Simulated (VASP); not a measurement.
Set up this calculation in VASP 6.6.1, as the native input.

- Task: electric field gradients
- Functional: PBE
- Potentials or basis: VASP PAW PBE potentials, release 64 (Si, O)
- Cutoff: 520 eV
- k mesh: 6 × 6 × 9
- Occupations: fermi-dirac, width 0.03 eV
- Spin: no spin polarisation
- Dipole correction: no
- Further INCAR settings: ALGO = Normal; EDIFF = 1e-08; NBANDS = 25

The structure of SiO2 lies in POSCAR:

```
SiO2
1.0
    4.1801000000      0.0000000000      0.0000000000
    0.0000000000      4.1801000000      0.0000000000
    0.0000000000      0.0000000000      2.7478340000
Si O
2 4
Direct
    0.0000000000      0.0000000000      0.0000000000
    0.5000000000      0.5000000000      0.5000000000
    0.3067000000      0.3067000000      0.0000000000
    0.1933000000      0.8067000000      0.5000000000
    0.6933000000      0.6933000000      0.0000000000
    0.8067000000      0.1933000000      0.5000000000
```

This cell differs from its parent crystal: zz strain of +3 %.

These files were run (other wordings do the same):

INCAR

```
ALGO = Normal
EDIFF = 1E-8
ENCUT = 520
GGA = PE
GGA_COMPAT = F
ISIF = 2
ISMEAR = -1
LASPH = T
LCHARG = F
LEFG = T
LREAL = F
LWAVE = F
NBANDS = 25
NELM = 120
PREC = Accurate
SIGMA = 0.03
```

KPOINTS

```
k-points
0
Gamma
  6 6 9
```

Potentials or basis: VASP PAW PBE potentials, release 64 (Si, O).

The run is started by

```console
$ cat potpaw_PBE.64/Si/POTCAR potpaw_PBE.64/O/POTCAR > POTCAR
$ mpirun -np 1 vasp_std > vasp.out
```

Results of the run:

- Pressure: 0.2 GPa
- Largest force: 0.229 eV/Å
- Band gap on the k mesh: 4.97 eV
- Largest electric field gradient by atom: Si -13.8; O -114.3 V/Å²

Caveat: the cell differs from its parent crystal (zz strain of +3 %); the stress differs along the axes, from -9 to 5 GPa; without QUAD_EFG the Cq values of the log hold for a quadrupole moment of 1 mb, not for the nuclei.

It took 51 s on 1 thread of AMD EPYC 7R13 Processor (Zen 3) (shared host), peak memory 0.14 GiB.
